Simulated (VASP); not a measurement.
# VSi26C27 (a cell with a defect): electric field gradients with PBE

VSi26C27 (a cell with a defect):

```
CELL_PARAMETERS angstrom
0.00000 6.53099 6.53099
6.53099 0.00000 6.53099
6.53099 6.53099 0.00000
ATOMIC_POSITIONS crystal
V 0.25000 0.25000 0.25000
Si 0.25000 0.25000 0.58333
Si 0.25000 0.25000 0.91667
Si 0.25000 0.58333 0.25000
Si 0.25000 0.58333 0.58333
Si 0.25000 0.58333 0.91667
Si 0.25000 0.91667 0.25000
Si 0.25000 0.91667 0.58333
Si 0.25000 0.91667 0.91667
Si 0.58333 0.25000 0.25000
Si 0.58333 0.25000 0.58333
Si 0.58333 0.25000 0.91667
Si 0.58333 0.58333 0.25000
Si 0.58333 0.58333 0.58333
Si 0.58333 0.58333 0.91667
Si 0.58333 0.91667 0.25000
Si 0.58333 0.91667 0.58333
Si 0.58333 0.91667 0.91667
Si 0.91667 0.25000 0.25000
Si 0.91667 0.25000 0.58333
Si 0.91667 0.25000 0.91667
Si 0.91667 0.58333 0.25000
Si 0.91667 0.58333 0.58333
Si 0.91667 0.58333 0.91667
Si 0.91667 0.91667 0.25000
Si 0.91667 0.91667 0.58333
Si 0.91667 0.91667 0.91667
C 0.00000 0.00000 0.00000
C 0.00000 0.00000 0.33333
C 0.00000 0.00000 0.66667
C 0.00000 0.33333 0.00000
C 0.00000 0.33333 0.33333
C 0.00000 0.33333 0.66667
C 0.00000 0.66667 0.00000
C 0.00000 0.66667 0.33333
C 0.00000 0.66667 0.66667
C 0.33333 0.00000 0.00000
C 0.33333 0.00000 0.33333
C 0.33333 0.00000 0.66667
C 0.33333 0.33333 0.00000
C 0.33333 0.33333 0.33333
C 0.33333 0.33333 0.66667
C 0.33333 0.66667 0.00000
C 0.33333 0.66667 0.33333
C 0.33333 0.66667 0.66667
C 0.66667 0.00000 0.00000
C 0.66667 0.00000 0.33333
C 0.66667 0.00000 0.66667
C 0.66667 0.33333 0.00000
C 0.66667 0.33333 0.33333
C 0.66667 0.33333 0.66667
C 0.66667 0.66667 0.00000
C 0.66667 0.66667 0.33333
C 0.66667 0.66667 0.66667
```

- Program: VASP 6.6.1
- Task: electric field gradients
- Functional: PBE
- Potentials or basis: VASP PAW PBE potentials, release 64 (V_sv, Si, C)
- Cutoff: 520 eV
- k mesh: 3 × 3 × 3, shifted
- Occupations: fermi-dirac, width 0.01 eV
- Spin: no spin polarisation
- Dipole correction: no
- Charge: 1
- Further INCAR settings: LREAL = Auto; ALGO = Normal; EDIFF = 1e-08; NBANDS = 146; ISYM = -1; NELECT = 224.0

| Item | Value |
| --- | --- |
| Largest force | 0.773 eV/Å |
| Largest electric field gradient by atom | V -0.0; Si +13.3, -1.9, -1.6, -1.8, -1.2, -1.5 (each value once); C +0.0, -1.6, -1.5, -6.7, +0.1, +4.9 (each value once) V/Å² |

Forces in eV/Å, atoms in the order of the input:
```
V    0.000  0.000  0.000
Si   0.300  0.300 -0.645
Si  -0.300 -0.300 -0.646
Si   0.300 -0.645  0.300
Si   0.125 -0.126 -0.126
Si   0.645 -0.300  0.299
Si  -0.300 -0.646 -0.300
Si   0.645  0.299 -0.300
Si   0.069 -0.069 -0.069
Si  -0.645  0.300  0.300
Si  -0.126  0.125 -0.126
Si  -0.300  0.645  0.299
Si  -0.126 -0.126  0.125
Si   0.125  0.125  0.125
Si   0.000  0.000  0.145
Si  -0.300  0.299  0.645
Si   0.000  0.145  0.000
Si  -0.145  0.000  0.000
Si  -0.646 -0.300 -0.300
Si   0.299  0.645 -0.300
Si  -0.069  0.069 -0.069
Si   0.299 -0.300  0.645
Si   0.145  0.000  0.000
Si   0.000 -0.145  0.000
Si  -0.069 -0.069  0.069
Si   0.000  0.000 -0.145
Si   0.069  0.069  0.069
C    0.000  0.000  0.000
C    0.098  0.098  0.121
C   -0.097 -0.097  0.121
C    0.098  0.121  0.098
C    0.440 -0.439 -0.439
C   -0.121 -0.097  0.098
C   -0.097  0.121 -0.097
C   -0.121  0.098 -0.097
C   -0.051  0.052  0.052
C    0.121  0.098  0.098
C   -0.439  0.440 -0.439
C   -0.097 -0.121  0.098
C   -0.439 -0.439  0.440
C    0.438  0.438  0.438
C    0.000  0.000  0.183
C   -0.097  0.098 -0.121
C    0.000  0.183  0.000
C   -0.182  0.000  0.000
C    0.121 -0.097 -0.097
C    0.098 -0.121 -0.097
C    0.052 -0.051  0.052
C    0.098 -0.097 -0.121
C    0.183  0.000  0.000
C    0.000 -0.182  0.000
C    0.052  0.052 -0.051
C    0.000  0.000 -0.182
C   -0.051 -0.051 -0.051
```

Levels at points of the mesh, in eV from the Fermi level:
```tsv
k point	band 110	band 111	band 112	band 113	band 114	band 115
(0.50, 0.50, 0.50)	-0.80	-0.55	-0.55	0.91	0.91	1.51
```

Electric field gradients, principal values (V/Å²):
```
 atom   least  middle  greatest (by size)
  1 V   0.005   0.006              -0.011
 2 Si  -5.728  -7.550              13.278
 3 Si  -5.767  -7.543              13.310
 4 Si  -5.728  -7.550              13.278
 5 Si   0.902   0.952              -1.854
 6 Si  -5.765  -7.519              13.283
 7 Si  -5.767  -7.543              13.310
 8 Si  -5.765  -7.519              13.283
 9 Si   0.774   0.797              -1.571
10 Si  -5.728  -7.550              13.278
11 Si   0.902   0.952              -1.854
12 Si  -5.765  -7.519              13.283
13 Si   0.902   0.952              -1.854
14 Si   0.906   0.906              -1.812
15 Si   0.420   0.746              -1.166
16 Si  -5.765  -7.519              13.283
17 Si   0.420   0.746              -1.166
18 Si   0.419   0.775              -1.194
19 Si  -5.767  -7.543              13.310
20 Si  -5.765  -7.519              13.283
21 Si   0.774   0.797              -1.571
22 Si  -5.765  -7.519              13.283
23 Si   0.420   0.746              -1.166
24 Si   0.419   0.775              -1.194
25 Si   0.774   0.797              -1.571
26 Si   0.419   0.775              -1.194
27 Si   0.767   0.767              -1.534
 28 C  -0.014  -0.014               0.028
 29 C   0.526   1.042              -1.568
 30 C   0.495   1.038              -1.533
 31 C   0.526   1.042              -1.568
 32 C   3.334   3.351              -6.685
 33 C   0.495   1.078              -1.573
 34 C   0.495   1.038              -1.533
 35 C   0.495   1.078              -1.573
 36 C  -0.005  -0.044               0.050
 37 C   0.526   1.042              -1.568
 38 C   3.334   3.351              -6.685
 39 C   0.495   1.078              -1.573
 40 C   3.334   3.351              -6.685
 41 C   3.338   3.338              -6.676
 42 C  -1.840  -3.030               4.870
 43 C   0.495   1.078              -1.573
 44 C  -1.840  -3.030               4.870
 45 C  -1.851  -3.009               4.860
 46 C   0.495   1.038              -1.533
 47 C   0.495   1.078              -1.573
 48 C  -0.005  -0.044               0.050
 49 C   0.495   1.078              -1.573
 50 C  -1.840  -3.030               4.870
 51 C  -1.851  -3.009               4.860
 52 C  -0.005  -0.044               0.050
 53 C  -1.851  -3.009               4.860
 54 C  -0.043  -0.043               0.086
```

Wall time 13 min on 8 MPI ranks on Intel(R) Xeon(R) Platinum 8259CL CPU @ 2.50GHz (Skylake/Cascade Lake), with other jobs on the host, peak memory 0.32 GiB a rank.

Caveat: the cell carries a net charge on a neutralising background, which shifts energy and pressure; the cell is charged against a uniform background, so pressure and absolute levels hang on convention; without QUAD_EFG the Cq values of the log hold for a quadrupole moment of 1 mb, not for the nuclei.
